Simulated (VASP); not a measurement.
# WSeS (v_hb.b) in VASP: single point with PBEsol+D3(BJ)

Aim: the single point of WSeS (v_hb.b) with PBEsol+D3(BJ).

Everything below comes from runs of VASP 6.6.1. Logs are shortened: lines on timing, memory, paths and dates and some standing lists are left out, and cuts for length are marked.

## (1) The cell of the first run

The cell holds a slab with vacuum, 3 atoms: a = 3.181 Å, b = 3.181 Å, c = 24.520 Å, α = 90.00°, β = 90.00°, γ = 120.00°.

## (2) Single point, PBEsol+D3(BJ)

The input, INCAR:

```
  ALGO = Normal
  DIPOL = 0.5 0.5 0.617
  EDIFF = 1E-6
  ENCUT = 400
  GGA = PS
  GGA_COMPAT = False
  IDIPOL = 3
  ISIF = 2
  ISMEAR = 0
  IVDW = 12
  LASPH = True
  LCHARG = False
  LDIPOL = True
  LREAL = False
  LWAVE = False
  NBANDS = 20
  NELM = 120
  NELMDL = -8
  PREC = Accurate
  SIGMA = 0.04
```

The input, KPOINTS:

```
k-points
0
Gamma
  12 12 1
```

The input, POSCAR:

```
WSeS
1.0
    3.1813368381      0.0000000000      0.0000000000
   -1.5906684191      2.7551185198      0.0000000000
    0.0000000000      0.0000000000     24.5200000000
S W Se
1 1 1
Direct
    0.0000000000      0.0000000000      0.5524030200
    0.3333333333      0.6666666667      0.6149517434
    0.0000000000      0.0000000000      0.6848208486
```

Potentials or basis: VASP PAW PBE potentials, release 64 (S, W_sv, Se).

The run is started by

```console
$ cat potpaw_PBE.64/S/POTCAR potpaw_PBE.64/W_sv/POTCAR potpaw_PBE.64/Se/POTCAR > POTCAR
$ mpirun -np 1 vasp_std > vasp.out
```

OUTCAR:

```text
EDIFF = 1E-6
   ENCUT = 400
   GGA = PS
   ISIF = 2
   ISMEAR = 0
   IVDW = 12
   LASPH = True
   LREAL = False
   NELM = 120
   NELMDL = -8
   PREC = Accurate
 IVDW          = 12

 ion  position               nearest neighbor table
   1  0.000  0.000  0.552-   2 2.39   2 2.39   2 2.39
   2  0.333  0.667  0.615-   1 2.39   1 2.39   1 2.39   3 2.51   3 2.51   3 2.51
   3  0.000  0.000  0.685-   2 2.51   2 2.51   2 2.51

  LATTYP: Found a hexagonal cell.
 ALAT       =     3.1813368381
 C/A-ratio  =     7.7074516934

  Lattice vectors:

 A1 = (   3.1813368381,   0.0000000000,   0.0000000000)
 A2 = (  -1.5906684191,   2.7551185198,   0.0000000000)
 A3 = (   0.0000000000,   0.0000000000,  24.5200000000)

Analysis of symmetry for initial positions (statically):
=====================================================================
 Subroutine PRICEL returns:
 Original cell was already a primitive cell.

 Routine SETGRP: Setting up the symmetry group for a
 hexagonal supercell.

 Subroutine GETGRP returns: Found  6 space group operations
 (whereof  6 operations were pure point group operations)
 out of a pool of 24 trial point group operations.

The static configuration has the point symmetry C_3v.

Analysis of symmetry for dynamics (positions and initial velocities):
=====================================================================
 Subroutine PRICEL returns:
 Original cell was already a primitive cell.

 Routine SETGRP: Setting up the symmetry group for a
 hexagonal supercell.

 Subroutine GETGRP returns: Found  6 space group operations
 (whereof  6 operations were pure point group operations)
 out of a pool of 24 trial point group operations.

The dynamic configuration has the point symmetry C_3v.

 Subroutine INISYM returns: Found  6 space group operations
 (whereof  6 operations are pure point group operations),
 and found     1 'primitive' translations

----------------------------------------------------------------------------------------

                                     Primitive cell

  volume of cell :     214.9168

  direct lattice vectors                    reciprocal lattice vectors
     3.181336838  0.000000000  0.000000000     0.314333266  0.181480396  0.000000000
    -1.590668419  2.755118520  0.000000000     0.000000000  0.362960792  0.000000000
     0.000000000  0.000000000 24.520000000     0.000000000  0.000000000  0.040783034

  length of vectors
     3.181336838  3.181336838 24.520000000     0.362960792  0.362960792  0.040783034

  position of ions in fractional coordinates (direct lattice)
     0.000000000  0.000000000  0.552403020
     0.333333333  0.666666667  0.614951743
     0.000000000  0.000000000  0.684820849

  ion indices of the primitive-cell ions
   primitive index   ion index
                 1           1
                 2           2
                 3           3

----------------------------------------------------------------------------------------

 KPOINTS: k-points

Automatic generation of k-mesh.
 Grid dimensions read from file:
 generate k-points for:   12   12    1

 Generating k-lattice:

  Cartesian coordinates                     Fractional coordinates (reciprocal lattice)
     0.026194439  0.015123366  0.000000000     0.083333333  0.000000000  0.000000000
     0.000000000  0.030246733  0.000000000     0.000000000  0.083333333  0.000000000
     0.000000000  0.000000000  0.040783034     0.000000000  0.000000000  1.000000000

  Length of vectors
     0.030246733  0.030246733  0.040783034

  Shift w.r.t. Gamma in fractional coordinates (k-lattice)
     0.000000000  0.000000000  0.000000000

 Subroutine IBZKPT returns following result:
 ===========================================

 Found     19 irreducible k-points:

 Following reciprocal coordinates:
            Coordinates               Weight
  0.000000  0.000000  0.000000      1.000000
  0.083333 -0.000000  0.000000      6.000000
  0.166667 -0.000000  0.000000      6.000000
  0.250000  0.000000  0.000000      6.000000
  0.333333 -0.000000  0.000000      6.000000
  0.416667 -0.000000  0.000000      6.000000
[... 11 lines left out ...]
  0.333333  0.250000  0.000000     12.000000
  0.333333  0.333333  0.000000      2.000000
   k-points           NKPTS =     19   k-points in BZ     NKDIM =     19   number of bands    NBANDS=     20
   number of dos      NEDOS =    301   number of ions     NIONS =      3
   total plane-waves  NPLWV =  92160
   dimension x,y,z NGX =    24 NGY =   24 NGZ =  160
   dimension x,y,z NGXF=    48 NGYF=   48 NGZF=  320
   ions per type =               1   1   1
   NGX,Y,Z   is equivalent  to a cutoff of  12.54, 12.54, 10.85 a.u.
   NGXF,Y,Z  is equivalent  to a cutoff of  25.08, 25.08, 21.70 a.u.
 SYSTEM =  unknown system
   PREC   = accura    normal or accurate (medium, high low for compatibility)
   ISTART =      0    job   : 0-new  1-cont  2-samecut
   ICHARG =      2    charge: 1-file 2-atom 10-const
   ISPIN  =      1    spin polarized calculation?
   LNONCOLLINEAR =      F non collinear calculations
   LSORBIT =      F    spin-orbit coupling
   LASPH  =      T    aspherical Exc in radial PAW
   ENCUT  =  400.0 eV  29.40 Ry    5.42 a.u.   5.19  5.19 39.99*2*pi/ulx,y,z
   NELM   =    120;   NELMIN=  2; NELMDL= -8     # of ELM steps
   EDIFF  = 0.1E-05   stopping-criterion for ELM
   LREAL  =      F    real-space projection
   EDIFFG = 0.1E-04   stopping-criterion for IOM
   NSW    =      0    number of steps for IOM
   IBRION =     -1    ionic relax: 0-MD 1-quasi-New 2-CG
   NFREE  =      0    steps in history (QN), initial steepest desc. (CG)
   ISIF   =      2    stress and relaxation
   ISYM   =      2    0-nonsym 1-usesym 2-fastsym
   POTIM  = 0.5000    time-step for ionic-motion
   TEBEG  =    0.0;   TEEND  =   0.0 temperature during run
   PSTRESS=    0.0 pullay stress
   NELECT =      26.0000    total number of electrons
   NUPDOWN=      -1.0000    fix difference up-down
   EMIN   =  10.00;   EMAX   =-10.00  energy-range for DOS
   EFERMI =   0.00;   METHOD = LEGACY
   ISMEAR =     0;   SIGMA  =   0.04  broadening in eV -4-tet -1-fermi 0-gaus
   EFERMI_NEDOS =   21; number of points for ismear=-14 and -15
   IALGO  =     38    algorithm
   IMIX   =      4    mixing-type and parameters
     AMIX     =   0.40;   BMIX     =  1.00
     AMIX_MAG =   1.60;   BMIX_MAG =  1.00
  volume/ion in A,a.u.               =      71.64       483.44
  Fermi-wavevector in a.u.,A,eV,Ry     =   0.809672  1.530058  8.919555  0.655569
  Thomas-Fermi vector in A             =   1.918706
   LORBIT       =      0    0 simple, 1 ext, 2 COOP (PROOUT), +10 PAW based schemes
   GGA     = PS    functional components
   LHFCALC =     F    Hartree Fock is set to
   AEXX    =    0.0000 exact exchange contribution
   IVDW    =    12    specifies the selected vdW correction
   LEPSILON=     F    determine dielectric tensor
   LRPA    =     F    only Hartree local field effects (RPA)
 non-spin polarized calculation
 Gauss-broadening in eV      SIGMA  =   0.04
  energy-cutoff  :      400.00
  volume of cell :      214.92
 maximum number of plane-waves:      3925
 NGX is ok and might be reduce to    24
   NGX = 11   NGY = 11   NGZ = 79

 dipolmoment           0.000000      0.000000      0.000017 electrons x Angstroem

 number of electron      26.0000000 magnetization

 dipolmoment           0.000000      0.000000     -0.033340 electrons x Angstroem

 Free energy of the ion-electron system (eV)
  ---------------------------------------------------
  ext. energy  EPLUGINS =         0.00000000
  ---------------------------------------------------
  free energy    TOTEN  =       -24.20447652 eV

  energy without entropy =      -24.20447652  energy(sigma->0) =      -24.20447652

 E-fermi :  -2.0139     XC(G=0):  -3.2778

 val. band max:       -2.3417581943   @ k =   0.3333   0.3333   0.0000
 cond. band min:      -0.5370129166   @ k =   0.1667   0.1667   0.0000
 fundamental gap:      1.8047452777
 Fermi energy:        -2.0139038572

 k-point     1 :       0.0000    0.0000    0.0000
  band No.  band energies     occupation
      1     -76.1928      2.00000
      2     -40.4895      2.00000
      3     -40.2865      2.00000
      4     -40.2865      2.00000
      5     -17.3588      2.00000
      6     -15.7753      2.00000
[... 12 lines left out ...]
     19       2.9624      0.00000
     20       3.1063      0.00000

 k-point     2 :       0.0833   -0.0000    0.0000
  band No.  band energies     occupation
      1     -76.1917      2.00000
      2     -40.4852      2.00000
      3     -40.3097      2.00000
      4     -40.2919      2.00000
      5     -17.2407      2.00000
      6     -15.7216      2.00000
[... 12 lines left out ...]
     19       3.2163      0.00000
     20       3.2539      0.00000

 k-point     3 :       0.1667   -0.0000    0.0000
  band No.  band energies     occupation
      1     -76.1885      2.00000
      2     -40.4735      2.00000
      3     -40.3725      2.00000
      4     -40.3065      2.00000
      5     -16.9022      2.00000
      6     -15.5688      2.00000
[... 12 lines left out ...]
     19       3.6439      0.00000
     20       3.6957      0.00000

 k-point     4 :       0.2500    0.0000    0.0000
  band No.  band energies     occupation
      1     -76.1843      2.00000
      2     -40.4584      2.00000
      3     -40.4563      2.00000
      4     -40.3265      2.00000
      5     -16.3920      2.00000
      6     -15.3429      2.00000
[... 12 lines left out ...]
     19       4.2238      0.00000
     20       4.3472      0.00000

 k-point     5 :       0.3333   -0.0000    0.0000
  band No.  band energies     occupation
      1     -76.1800      2.00000
      2     -40.5408      2.00000
      3     -40.4412      2.00000
      4     -40.3463      2.00000
      5     -15.8015      2.00000
      6     -15.0916      2.00000
[... 12 lines left out ...]
     19       4.5613      0.00000
     20       4.9424      0.00000

 k-point     6 :       0.4167   -0.0000    0.0000
  band No.  band energies     occupation
      1     -76.1769      2.00000
      2     -40.6012      2.00000
      3     -40.4293      2.00000
      4     -40.3608      2.00000
      5     -15.2894      2.00000
      6     -14.8848      2.00000
[... 12 lines left out ...]
     19       4.8409      0.00000
     20       5.1291      0.00000

 k-point     7 :       0.5000    0.0000    0.0000
  band No.  band energies     occupation
      1     -76.1757      2.00000
      2     -40.6231      2.00000
      3     -40.4249      2.00000
      4     -40.3661      2.00000
      5     -15.0780      2.00000
      6     -14.8010      2.00000
[... 12 lines left out ...]
     19       5.0735      0.00000
     20       5.2861      0.00000
[... 162 lines left out ...]
 k-point    15 :       0.3333    0.1667    0.0000
  band No.  band energies     occupation
      1     -76.1757      2.00000
      2     -40.5812      2.00000
      3     -40.4250      2.00000
      4     -40.4097      2.00000
      5     -15.1110      2.00000
      6     -14.7886      2.00000
[... 12 lines left out ...]
     19       5.5238      0.00000
     20       6.0971      0.00000

 k-point    16 :       0.4167    0.1667    0.0000
  band No.  band energies     occupation
      1     -76.1748      2.00000
      2     -40.5957      2.00000
      3     -40.4212      2.00000
      4     -40.4188      2.00000
      5     -14.9263      2.00000
      6     -14.7080      2.00000
[... 12 lines left out ...]
     19       6.0218      0.00000
     20       6.5739      0.00000

 k-point    17 :       0.2500    0.2500    0.0000
  band No.  band energies     occupation
      1     -76.1757      2.00000
      2     -40.5612      2.00000
      3     -40.4301      2.00000
      4     -40.4250      2.00000
      5     -15.1218      2.00000
      6     -14.7844      2.00000
[... 12 lines left out ...]
     19       5.5450      0.00000
     20       5.8722      0.00000

 k-point    18 :       0.3333    0.2500    0.0000
  band No.  band energies     occupation
      1     -76.1742      2.00000
      2     -40.5652      2.00000
      3     -40.4640      2.00000
      4     -40.4190      2.00000
      5     -14.8389      2.00000
      6     -14.6509      2.00000
[... 12 lines left out ...]
     19       5.2585      0.00000
     20       6.5680      0.00000

 k-point    19 :       0.3333    0.3333    0.0000
  band No.  band energies     occupation
      1     -76.1736      2.00000
      2     -40.5384      2.00000
      3     -40.5049      2.00000
      4     -40.4169      2.00000
      5     -14.7399      2.00000
      6     -14.5930      2.00000
[... 12 lines left out ...]
     19       4.6408      0.00000
     20       6.8510      0.00000

------------------------ aborting loop because EDIFF is reached ----------------------------------------

 vacuum level on the upper side and lower side of the slab       (xc-potential included)        -0.349         0.326

 Edisp (eV)   -0.81780

 E8    (eV) :    -0.5614

  FORCE on cell =-STRESS in cart. coord.  units (eV):
  Direction    XX          YY          ZZ          XY          YZ          ZX
  --------------------------------------------------------------------------------------
  -------------------------------------------------------------------------------------
  Total       0.15936     0.15936     0.31045    -0.00000    -0.00000     0.00000
  in kB       1.18801     1.18801     2.31435    -0.00000    -0.00000     0.00000
  external pressure =        1.56 kB  Pullay stress =        0.00 kB

 VOLUME and BASIS-vectors are now :
 -----------------------------------------------------------------------------
  energy-cutoff  :      400.00
  volume of cell :      214.92
      direct lattice vectors                 reciprocal lattice vectors
     3.181336838  0.000000000  0.000000000     0.314333266  0.181480396  0.000000000
    -1.590668419  2.755118520  0.000000000     0.000000000  0.362960792  0.000000000
     0.000000000  0.000000000 24.520000000     0.000000000  0.000000000  0.040783034

 POSITION                                       TOTAL-FORCE (eV/Angst)
 -----------------------------------------------------------------------------------
      0.00000      0.00000     13.54492        -0.000000      0.000000     -0.142094
     -0.00000      1.83675     15.07862         0.000000     -0.000000      0.071013
      0.00000      0.00000     16.79181        -0.000000      0.000000      0.071081
 -----------------------------------------------------------------------------------
    total drift:                                0.000000     -0.000000      0.000296

  FREE ENERGIE OF THE ION-ELECTRON SYSTEM (eV)
  ---------------------------------------------------
  free  energy   TOTEN  =       -25.0222783737 eV

  energy  without entropy=      -25.0222783737  energy(sigma->0) =      -25.02227837

 vacuum level on the upper side and lower side of the slab         2.671         3.367
```

Wall time 80 s (1 thread of Intel Xeon Platinum 8375C at 2.90GHz (Ice Lake), shared host); peak memory 0.32 GiB.

What came out:

```
Free energy                : -25.0223 eV
Largest force              : 0.142 eV/Å
Band gap on the k mesh     : 1.80 eV, indirect (least direct gap 1.93 eV)
Dispersion energy per atom : -0.273 eV
```

Forces in eV/Å, atoms in the order of the input:
```
S    0.000  0.000 -0.142
W    0.000  0.000  0.071
Se   0.000  0.000  0.071
```

Levels at points of the mesh, in eV from the valence-band top:
```tsv
k point	band 11	band 12	band 13	band 14	band 15	band 16
(0.00, 0.00, 0.00)	-1.16	-1.16	-0.21	3.12	3.12	3.40
(0.50, 0.00, 0.00)	-2.23	-0.96	-0.86	2.91	3.13	3.97
```

Caveat: the PAW data sets were made with another functional, which shifts forces and pressure a little; spin-orbit coupling is left out, which moves the levels of the heavy elements.
